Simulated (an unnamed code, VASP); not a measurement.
**Cr in VASP and in the unnamed code**

```
Cr
1.0
     4.12392    0.00000    0.00000
    -2.06196    3.57142    0.00000
     0.00000    0.00000    2.49036
Cr
3
Direct
  0.00000 0.00000 0.00000
  0.33333 0.66667 0.50000
  0.66667 0.33333 0.50000
```

Alike in both runs: functional r2SCAN; k mesh 9 × 9 × 13; occupations fermi-dirac, width 0.05 eV; collinear spin.

The unnamed code relaxed the structure, and its values are those at the end. VASP's run is a single point on that final structure, the one shown.

|  | VASP | unnamed code |
| --- | --- | --- |
| version | VASP 6.6.1 | unnamed code |
| potentials or method | VASP PAW PBE potentials, release 64 (Cr_pv) | plane waves (500 eV) with PAW, scalar-relativistic |
| plane-wave cutoff (eV) | 590 | 500 |
| valence electrons in the cell | 36 | 42 |

```csv
,VASP,unnamed code,unnamed code less VASP
pressure (GPa),0.5,0.0,-0.51
net moment per atom (μB),1.20,1.20,-0.001
size of the moment on the site where the two differ most (μB),2.44,2.29,-0.160
```

VASP's potentials were made for PBE, not for r2SCAN. Site moments also hang on the region over which each program counts them. VASP's potentials hold 36 valence electrons a cell and the unnamed code's 42, so a difference there can come from the potentials and not from the codes.

Time and hardware:

- unnamed code: 268 s of wall time on 1 thread of an Intel Xeon Platinum 8259CL (Skylake/Cascade Lake), started by `dft run input.yaml --threads 1 --pin off --max-ram 3584MiB --backend cpu --events-out ev --progress --plain --runs-dir out`.

Each time is that of a single run on a shared host, so it is rough. The unnamed code's time covers its whole relaxation, of 4 steps. The unnamed code was a development build. These times show the scale of the cost.
